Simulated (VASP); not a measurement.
# ZrC (Fm-3m) in VASP: further runs

ZrC is run at these levels: PBE; tasks: single point.

Everything below comes from runs of VASP 6.6.1. Logs are shortened: lines on timing, memory, paths and dates and some standing lists are left out, and cuts for length are marked.

## Step 1: The cell of the first run

Symmetry: Fm-3m, No. 225, cubic system. The conventional cell has a = 4.698 Å, b = 4.698 Å, c = 4.698 Å, α = 90.00°, β = 90.00°, γ = 90.00°. Zr (site symmetry m-3m) has 6 C at 2.35 Å within 3.1 Å. C (site symmetry m-3m) has 6 Zr at 2.35 Å within 3.1 Å.

## Step 2: Single point, PBE (12.96 Å³/atom)

INCAR reads:

```
ALGO     = Normal         # electronic algorithm
EDIFF    = 1E-6           # SCF threshold, eV
ENCUT    = 600            # plane-wave cutoff, eV
GGA      = PE             # functional
GGA_COMPAT= F            
ISIF     = 2              # what is computed and relaxed
ISMEAR   = 0              # smearing method
LASPH    = T              # aspherical terms in the spheres
LCHARG   = F              # write CHGCAR
LREAL    = F              # projectors in reciprocal space
LWAVE    = F              # write WAVECAR
NBANDS   = 15             # bands
NELM     = 120            # most SCF steps
PREC     = Accurate       # precision mode
SIGMA    = 0.05           # smearing width, eV
```

KPOINTS reads:

```
k-points
0
Gamma
  8 8 8
```

POSCAR reads:

```
ZrC
1.0
    0.0000000000      2.3488093015      2.3488093015
    2.3488093015      0.0000000000      2.3488093015
    2.3488093015      2.3488093015      0.0000000000
Zr C
1 1
Direct
    0.5000000000      0.5000000000      0.5000000000
    0.0000000000      0.0000000000      0.0000000000
```

Potentials or basis: VASP PAW PBE potentials, release 64 (Zr_sv, C).

Launch:

```bash
> cat potpaw_PBE.64/Zr_sv/POTCAR potpaw_PBE.64/C/POTCAR > POTCAR
> mpirun -np 1 vasp_std > vasp.out
```

OUTCAR:

```text
EDIFF = 1E-6
   ENCUT = 600
   GGA = PE
   ISIF = 2
   ISMEAR = 0
   LASPH = T
   LREAL = F
   NELM = 120
   PREC = Accurate

 ion  position               nearest neighbor table
   1  0.500  0.500  0.500-   2 2.35   2 2.35   2 2.35   2 2.35   2 2.35   2 2.35
   2  0.000  0.000  0.000-   1 2.35   1 2.35   1 2.35   1 2.35   1 2.35   1 2.35

  LATTYP: Found a face centered cubic cell.
 ALAT       =     4.6976186030

  Lattice vectors:

 A1 = (   0.0000000000,   2.3488093015,   2.3488093015)
 A2 = (   2.3488093015,   0.0000000000,   2.3488093015)
 A3 = (   2.3488093015,   2.3488093015,   0.0000000000)

Analysis of symmetry for initial positions (statically):
=====================================================================
 Subroutine PRICEL returns:
 Original cell was already a primitive cell.

 Routine SETGRP: Setting up the symmetry group for a
 face centered cubic supercell.

 Subroutine GETGRP returns: Found 48 space group operations
 (whereof 48 operations were pure point group operations)
 out of a pool of 48 trial point group operations.

The static configuration has the point symmetry O_h .

Analysis of symmetry for dynamics (positions and initial velocities):
=====================================================================
 Subroutine PRICEL returns:
 Original cell was already a primitive cell.

 Routine SETGRP: Setting up the symmetry group for a
 face centered cubic supercell.

 Subroutine GETGRP returns: Found 48 space group operations
 (whereof 48 operations were pure point group operations)
 out of a pool of 48 trial point group operations.

The dynamic configuration has the point symmetry O_h .

 Subroutine INISYM returns: Found 48 space group operations
 (whereof 48 operations are pure point group operations),
 and found     1 'primitive' translations

----------------------------------------------------------------------------------------

                                     Primitive cell

  volume of cell :      25.9163

  direct lattice vectors                    reciprocal lattice vectors
     0.000000000  2.348809301  2.348809301    -0.212873816  0.212873816  0.212873816
     2.348809301  0.000000000  2.348809301     0.212873816 -0.212873816  0.212873816
     2.348809301  2.348809301  0.000000000     0.212873816  0.212873816 -0.212873816

  length of vectors
     3.321717970  3.321717970  3.321717970     0.368708266  0.368708266  0.368708266

  position of ions in fractional coordinates (direct lattice)
     0.500000000  0.500000000  0.500000000
     0.000000000  0.000000000  0.000000000

  ion indices of the primitive-cell ions
   primitive index   ion index
                 1           1
                 2           2

----------------------------------------------------------------------------------------

 KPOINTS: k-points

Automatic generation of k-mesh.
 Grid dimensions read from file:
 generate k-points for:    8    8    8

 Generating k-lattice:

  Cartesian coordinates                     Fractional coordinates (reciprocal lattice)
    -0.026609227  0.026609227  0.026609227     0.125000000  0.000000000  0.000000000
     0.026609227 -0.026609227  0.026609227     0.000000000  0.125000000  0.000000000
     0.026609227  0.026609227 -0.026609227     0.000000000  0.000000000  0.125000000

  Length of vectors
     0.046088533  0.046088533  0.046088533

  Shift w.r.t. Gamma in fractional coordinates (k-lattice)
     0.000000000  0.000000000  0.000000000

 Subroutine IBZKPT returns following result:
 ===========================================

 Found     29 irreducible k-points:

 Following reciprocal coordinates:
            Coordinates               Weight
  0.000000  0.000000  0.000000      1.000000
  0.125000  0.000000  0.000000      8.000000
  0.250000  0.000000  0.000000      8.000000
  0.375000  0.000000  0.000000      8.000000
  0.500000  0.000000  0.000000      4.000000
  0.125000  0.125000  0.000000      6.000000
[... 16 lines left out ...]
  0.500000  0.250000  0.125000     48.000000
 -0.375000  0.250000  0.125000     24.000000
 [... further k-points ...]
   k-points           NKPTS =     29   k-points in BZ     NKDIM =     29   number of bands    NBANDS=     15
   number of dos      NEDOS =    301   number of ions     NIONS =      2
   total plane-waves  NPLWV =  21952
   dimension x,y,z NGX =    28 NGY =   28 NGZ =   28
   dimension x,y,z NGXF=    56 NGYF=   56 NGZF=   56
   ions per type =               1   1
   NGX,Y,Z   is equivalent  to a cutoff of  14.01, 14.01, 14.01 a.u.
   NGXF,Y,Z  is equivalent  to a cutoff of  28.03, 28.03, 28.03 a.u.
 SYSTEM =  unknown system
   PREC   = accura    normal or accurate (medium, high low for compatibility)
   ISTART =      0    job   : 0-new  1-cont  2-samecut
   ICHARG =      2    charge: 1-file 2-atom 10-const
   ISPIN  =      1    spin polarized calculation?
   LNONCOLLINEAR =      F non collinear calculations
   LSORBIT =      F    spin-orbit coupling
   LASPH  =      T    aspherical Exc in radial PAW
   ENCUT  =  600.0 eV  44.10 Ry    6.64 a.u.   6.63  6.63  6.63*2*pi/ulx,y,z
   NELM   =    120;   NELMIN=  2; NELMDL= -5     # of ELM steps
   EDIFF  = 0.1E-05   stopping-criterion for ELM
   LREAL  =      F    real-space projection
   EDIFFG = 0.1E-04   stopping-criterion for IOM
   NSW    =      0    number of steps for IOM
   IBRION =     -1    ionic relax: 0-MD 1-quasi-New 2-CG
   NFREE  =      0    steps in history (QN), initial steepest desc. (CG)
   ISIF   =      2    stress and relaxation
   ISYM   =      2    0-nonsym 1-usesym 2-fastsym
   POTIM  = 0.5000    time-step for ionic-motion
   TEBEG  =    0.0;   TEEND  =   0.0 temperature during run
   PSTRESS=    0.0 pullay stress
   NELECT =      16.0000    total number of electrons
   NUPDOWN=      -1.0000    fix difference up-down
   EMIN   =  10.00;   EMAX   =-10.00  energy-range for DOS
   EFERMI =   0.00;   METHOD = LEGACY
   ISMEAR =     0;   SIGMA  =   0.05  broadening in eV -4-tet -1-fermi 0-gaus
   EFERMI_NEDOS =   21; number of points for ismear=-14 and -15
   IALGO  =     38    algorithm
   IMIX   =      4    mixing-type and parameters
     AMIX     =   0.40;   BMIX     =  1.00
     AMIX_MAG =   1.60;   BMIX_MAG =  1.00
  volume/ion in A,a.u.               =      12.96        87.45
  Fermi-wavevector in a.u.,A,eV,Ry     =   1.393982  2.634243 26.438636  1.943185
  Thomas-Fermi vector in A             =   2.517575
   LORBIT       =      0    0 simple, 1 ext, 2 COOP (PROOUT), +10 PAW based schemes
   GGA     = PE    functional components
   LHFCALC =     F    Hartree Fock is set to
   AEXX    =    0.0000 exact exchange contribution
   IVDW    =     0    specifies the selected vdW correction
   LEPSILON=     F    determine dielectric tensor
   LRPA    =     F    only Hartree local field effects (RPA)
 non-spin polarized calculation
 Gauss-broadening in eV      SIGMA  =   0.05
  energy-cutoff  :      600.00
  volume of cell :       25.92
 maximum number of plane-waves:       893
   NGX = 13   NGY = 13   NGZ = 13

 number of electron      16.0000000 magnetization

 Free energy of the ion-electron system (eV)
  ---------------------------------------------------
  ext. energy  EPLUGINS =         0.00000000
  ---------------------------------------------------
  free energy    TOTEN  =       -19.45890532 eV

  energy without entropy =      -19.45822447  energy(sigma->0) =      -19.45856489

 E-fermi :   9.5776     XC(G=0): -12.1418

 val. band max:        9.5772373453   @ k =   0.1250   0.1250   0.0000
 cond. band min:       9.6957777105   @ k =   0.5000   0.5000   0.0000
 fundamental gap:      0.1185403652
 Fermi energy:         9.5775503763

 k-point     1 :       0.0000    0.0000    0.0000
  band No.  band energies     occupation
      1     -38.4656      2.00000
      2     -16.1753      2.00000
      3     -16.1753      2.00000
      4     -16.1753      2.00000
      5      -1.6785      2.00000
      6      10.5705      0.00000
      7      10.5705      0.00000
      8      10.5705      0.00000
      9      10.7279      0.00000
     10      10.7279      0.00000
     11      10.7279      0.00000
     12      12.4508      0.00000
     13      12.4508      0.00000
     14      16.9627      0.00000
     15      20.1012      0.00000

 k-point     2 :       0.1250    0.0000    0.0000
  band No.  band energies     occupation
      1     -38.4508      2.00000
      2     -16.3099      2.00000
      3     -16.1870      2.00000
      4     -16.1870      2.00000
      5      -1.3299      2.00000
      6       8.8746      2.00000
      7       9.2454      2.00000
      8       9.2454      2.00000
      9      11.2308      0.00000
     10      11.2308      0.00000
     11      11.6932      0.00000
     12      14.0025      0.00000
     13      14.0025      0.00000
     14      17.6622      0.00000
     15      21.0236      0.00000

 k-point     3 :       0.2500    0.0000    0.0000
  band No.  band energies     occupation
      1     -38.4148      2.00000
      2     -16.6212      2.00000
      3     -16.2153      2.00000
      4     -16.2153      2.00000
      5      -0.4164      2.00000
      6       6.8918      2.00000
      7       7.8699      2.00000
      8       7.8699      2.00000
      9      12.2013      0.00000
     10      12.2013      0.00000
     11      12.4238      0.00000
     12      16.4239      0.00000
     13      16.4239      0.00000
     14      18.7171      0.00000
     15      22.7530      0.00000

 k-point     4 :       0.3750    0.0000    0.0000
  band No.  band energies     occupation
      1     -38.3784      2.00000
      2     -16.9157      2.00000
      3     -16.2432      2.00000
      4     -16.2432      2.00000
      5       0.7264      2.00000
      6       5.1778      2.00000
      7       6.9944      2.00000
      8       6.9944      2.00000
      9      13.4574      0.00000
     10      13.4574      0.00000
     11      13.5876      0.00000
     12      17.8732      0.00000
     13      18.6716      0.00000
     14      18.6716      0.00000
     15      23.9592      0.00000
[... 307 lines left out ...]
 k-point    22 :       0.3750    0.2500    0.1250
  band No.  band energies     occupation
      1     -38.3879      2.00000
      2     -16.6790      2.00000
      3     -16.3743      2.00000
      4     -16.2613      2.00000
      5      -0.0603      2.00000
      6       6.1074      2.00000
      7       7.8953      2.00000
      8       7.9400      2.00000
      9      10.9938      0.00000
     10      13.8889      0.00000
     11      14.0306      0.00000
     12      14.9760      0.00000
     13      17.5573      0.00000
     14      20.3287      0.00000
     15      23.6667      0.00000

 k-point    23 :       0.5000    0.2500    0.1250
  band No.  band energies     occupation
      1     -38.3586      2.00000
      2     -16.8346      2.00000
      3     -16.4553      2.00000
      4     -16.3036      2.00000
      5       0.4945      2.00000
      6       5.6030      2.00000
      7       7.1923      2.00000
      8       7.5014      2.00000
      9      11.9303      0.00000
     10      14.2645      0.00000
     11      14.7107      0.00000
     12      16.3109      0.00000
     13      18.4143      0.00000
     14      20.3538      0.00000
     15      23.3732      0.00000

 k-point    24 :      -0.3750    0.2500    0.1250
  band No.  band energies     occupation
      1     -38.3464      2.00000
      2     -16.9017      2.00000
      3     -16.4765      2.00000
      4     -16.3292      2.00000
      5       0.7309      2.00000
      6       5.3721      2.00000
      7       7.1119      2.00000
      8       7.2300      2.00000
      9      13.0190      0.00000
     10      13.4473      0.00000
     11      14.9082      0.00000
     12      17.6758      0.00000
     13      18.4294      0.00000
     14      19.9113      0.00000
     15      23.3244      0.00000

 [... further k-points ...]

------------------------ aborting loop because EDIFF is reached ----------------------------------------

  FORCE on cell =-STRESS in cart. coord.  units (eV):
  Direction    XX          YY          ZZ          XY          YZ          ZX
  --------------------------------------------------------------------------------------
  -------------------------------------------------------------------------------------
  Total        0.2847986      0.2847986      0.2847986      0.0000000      0.0000000     -0.0000000
  in kB       17.6065851     17.6065851     17.6065851      0.0000000      0.0000000     -0.0000000
  external PRESSURE =      17.6065851 kB  Pullay stress =       0.0000000 kB

 VOLUME and BASIS-vectors are now :
 -----------------------------------------------------------------------------
  energy-cutoff  :      600.00
  volume of cell :       25.92
      direct lattice vectors                 reciprocal lattice vectors
     0.000000000  2.348809301  2.348809301    -0.212873816  0.212873816  0.212873816
     2.348809301  0.000000000  2.348809301     0.212873816 -0.212873816  0.212873816
     2.348809301  2.348809301  0.000000000     0.212873816  0.212873816 -0.212873816

 POSITION                                       TOTAL-FORCE (eV/Angst)
 -----------------------------------------------------------------------------------
      2.34881      2.34881      2.34881         0.000000      0.000000      0.000000
      0.00000      0.00000      0.00000        -0.000000      0.000000     -0.000000
 -----------------------------------------------------------------------------------
    total drift:                                0.000000      0.000000      0.000000

  FREE ENERGIE OF THE ION-ELECTRON SYSTEM (eV)
  ---------------------------------------------------
  free  energy   TOTEN  =       -19.4589053184 eV

  energy  without entropy=      -19.4582244667  energy(sigma->0) =      -19.45856489
```

Wall time 13 s (1 thread of Intel Xeon 8481C, shared host); peak memory 0.16 GiB.

What came out:

| Quantity | Value |
| --- | --- |
| Free energy | -19.4589 eV |
| Pressure | 1.8 GPa |
| Band gap on the k mesh | zero (bands 8 and 9 overlap by 1.31 eV) |

## Step 3: Single point, PBE

This run uses another cell than the first one, of 13.25 Å³/atom.

INCAR reads:

```
  PREC = Accurate
  ENCUT = 600
  EDIFF = 1E-6
  ISMEAR = 0
  SIGMA = 0.05
  LREAL = False
  LASPH = True
  NELM = 120
  ALGO = Normal
  ISIF = 2
  LWAVE = False
  LCHARG = True
  GGA = PE
  LELF = True
  LVHAR = True
  NBANDS = 15
  GGA_COMPAT = False
```

KPOINTS reads:

```
Automatic mesh
0
Gamma
  8 8 8
```

POSCAR reads:

```
ZrC
1.0
    0.0000000000      2.3664659138      2.3664659138
    2.3664659138      0.0000000000      2.3664659138
    2.3664659138      2.3664659138      0.0000000000
Zr C
1 1
Direct
    0.5000000000      0.5000000000      0.5000000000
    0.0000000000      0.0000000000      0.0000000000
```

Potentials or basis: VASP PAW PBE potentials, release 64 (Zr_sv, C).

Launch:

```bash
> cat potpaw_PBE.64/Zr_sv/POTCAR potpaw_PBE.64/C/POTCAR > POTCAR
> mpirun -np 1 vasp_std > vasp.out
```

OUTCAR:

```text
PREC = Accurate
   ENCUT = 600
   EDIFF = 1E-6
   ISMEAR = 0
   LREAL = False
   LASPH = True
   NELM = 120
   ISIF = 2
   GGA = PE

 ion  position               nearest neighbor table
   1  0.500  0.500  0.500-   2 2.37   2 2.37   2 2.37   2 2.37   2 2.37   2 2.37
   2  0.000  0.000  0.000-   1 2.37   1 2.37   1 2.37   1 2.37   1 2.37   1 2.37

  LATTYP: Found a face centered cubic cell.
 ALAT       =     4.7329318276

  Lattice vectors:

 A1 = (   0.0000000000,   2.3664659138,   2.3664659138)
[... 618 lines left out ...]
------------------------ aborting loop because EDIFF is reached ----------------------------------------

  FORCE on cell =-STRESS in cart. coord.  units (eV):
  Direction    XX          YY          ZZ          XY          YZ          ZX
  --------------------------------------------------------------------------------------
  -------------------------------------------------------------------------------------
  Total       -0.5249317     -0.5249317     -0.5249317      0.0000000      0.0000000     -0.0000000
  in kB      -31.7309180    -31.7309180    -31.7309180      0.0000000      0.0000000     -0.0000000
  external PRESSURE =     -31.7309180 kB  Pullay stress =       0.0000000 kB

 VOLUME and BASIS-vectors are now :
 -----------------------------------------------------------------------------
  energy-cutoff  :      600.00
  volume of cell :       26.51
      direct lattice vectors                 reciprocal lattice vectors
     0.000000000  2.366465914  2.366465914    -0.211285528  0.211285528  0.211285528
     2.366465914  0.000000000  2.366465914     0.211285528 -0.211285528  0.211285528
     2.366465914  2.366465914  0.000000000     0.211285528  0.211285528 -0.211285528

 POSITION                                       TOTAL-FORCE (eV/Angst)
 -----------------------------------------------------------------------------------
      2.36647      2.36647      2.36647         0.000000     -0.000000      0.000000
      0.00000      0.00000      0.00000        -0.000000      0.000000     -0.000000
 -----------------------------------------------------------------------------------
    total drift:                                0.000000      0.000000      0.000000

  FREE ENERGIE OF THE ION-ELECTRON SYSTEM (eV)
  ---------------------------------------------------
  free  energy   TOTEN  =       -19.4567002388 eV

  energy  without entropy=      -19.4560206692  energy(sigma->0) =      -19.45636045
```

stdout:

```text
POSCAR found type information on POSCAR ZrC
 POSCAR found :  2 types and       2 ions
 scaLAPACK will be used
 LDA part: xc-table for (Slater+PW92), standard interpolation
 POSCAR, INCAR and KPOINTS ok, starting setup
 FFT: planning ... GRIDC
 FFT: planning ... GRID_SOFT
 FFT: planning ... GRID
 WAVECAR not read
 entering main loop
```

It took 30 s on 1 thread of Intel Xeon (Emerald Rapids), shared host; peak memory 0.16 GiB.

What came out:

| Item | Value |
| --- | --- |
| Free energy | -19.4567 eV |
| Pressure | -3.2 GPa |
| Band gap on the k mesh | zero (bands 8 and 9 overlap by 1.30 eV) |

Levels at points of the mesh, in eV from the Fermi level:
| k point | band 6 | band 7 | band 8 | band 9 | band 10 | band 11 |
| --- | --- | --- | --- | --- | --- | --- |
| (0.00, 0.00, 0.00) | 0.98 | 0.98 | 0.98 | 1.13 | 1.13 | 1.13 |
| (0.50, 0.00, 0.00) | -5.17 | -2.81 | -2.81 | 4.44 | 4.44 | 5.25 |
| (0.50, 0.50, 0.00) | -2.04 | -1.65 | 0.09 | 0.09 | 4.39 | 5.56 |

Caveat: the cell stands under tension.

The gap in the log of VASP goes by the Fermi energy; the results here count the filled bands.